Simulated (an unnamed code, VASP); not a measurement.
**One calculation of SrInCl3, two programs**

```
Sr In Cl
1.0
    -0.35811   -3.87782    6.43007
     7.52128    0.14979   -0.24977
    -3.15213    6.84642    0.42564
Sr In Cl
2 2 6
Cartesian
  4.3390 2.3007 1.9195
  0.0625 1.1327 5.3499
  3.9769 -1.4886 3.7857
  -3.1247 6.7792 0.4495
  6.3365 0.2171 2.7101
  2.1539 2.5907 3.8904
  -1.5274 -1.1066 6.5154
  -1.7020 3.3382 4.3584
  3.1715 -0.1784 0.8753
  2.7873 3.8709 0.0854
```

Change from the starting cell: the structure that the rattled cell fell into.

Alike in both runs: functional PBE; k mesh 4 × 4 × 4; occupations gaussian, width 0.1 eV; no spin polarisation.

The unnamed code relaxed the structure, and its values are those at the end. VASP's run is a single point on that final structure, the one shown.

|  | VASP | unnamed code |
| --- | --- | --- |
| version | VASP 6.6.1 | unnamed code |
| potentials or method | VASP PAW PBE potentials, release 64 (Sr_sv, In_d, Cl), cutoff 520 eV | scalar-relativistic, plane waves, PAW |
| valence electrons in the cell | 88 | 88 |

VASP gave:

- gap on the k mesh at the Fermi level (eV): 3.27
- least direct gap on the mesh (eV): 3.42
- pressure (GPa): 0.0
- rms of the force components (eV/Å): 0.014

Task: Which values does the unnamed code return?

Result: gap on the k mesh at the Fermi level (eV): 3.27; least direct gap on the mesh (eV): 3.41; pressure (GPa): 0.0; rms of the force components (eV/Å): 0.013.

The functional is the same, so the differences come from potentials, cutoffs and numerics.

Cost of the runs:

- unnamed code: 6.6 min of wall time on 1 thread of an Arm Neoverse N1, started by `dft run input.yaml --threads 1 --pin off --max-ram 2560MiB --backend cpu --events-out ev --progress --plain --runs-dir out`.

Each run was timed once on a host shared with other jobs, which can slow it. The unnamed code's time covers its whole relaxation, of 3 steps. The unnamed code was a development build. These times show the scale of the cost.
